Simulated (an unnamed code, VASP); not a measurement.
## Al3As2N in VASP and in the unnamed code

```xyz
6
Lattice="3.7167 0.0000 0.0000 -1.8584 3.2188 0.0000 0.0000 0.0000 9.1972" Properties=species:S:1:pos:R:3 pbc="T T T"
N     0.0000    0.0000   -0.0370
As    0.0000    2.1459    2.8755
As    1.8584    1.0729    6.2747
Al    0.0000    2.1459    0.4560
Al    1.8584    1.0729    3.8484
Al    0.0000    0.0000    7.2762
```

Alike in both runs: task single point; functional HSE06; k mesh 6 × 6 × 2; occupations fermi-dirac, width 0.02 eV; no spin polarisation.

```csv
,VASP,unnamed code
version,VASP 6.6.1,unnamed code
potentials or method,"VASP PAW PBE potentials, release 64 (N, As, Al)","plane waves, PAW"
plane-wave cutoff (eV),520,420
valence electrons in the cell,24,44
```

```tsv
	VASP	unnamed code	unnamed code less VASP
pressure (GPa)	-0.1	0.0	+0.17
traceless stress, the component that is largest in VASP (GPa)	0.18	0.18	-0.006
rms of the force components (eV/Å)	0.043	0.048	+0.0055
```

Atom by atom the forces differ by 0.007 eV/Å (rms over components). VASP's potentials hold 24 valence electrons a cell and the unnamed code's 44, so a difference there can come from the potentials and not from the codes. The unnamed code's warnings: filled band counts differ across k points, stress exchange threshold loose, stress scf threshold loose.

Cost of the runs:

- unnamed code: 70 s of wall time on 4 threads of an Arm Neoverse V2, started by `dft run input.yaml --threads 4 --pin off --max-ram 6451MiB --backend cpu --events-out ev --progress --plain --runs-dir out`.

Each time is that of a single run on a shared host, so it is rough. A time includes anything else that the run computed. The unnamed code was a development build. These times show the scale of the cost.
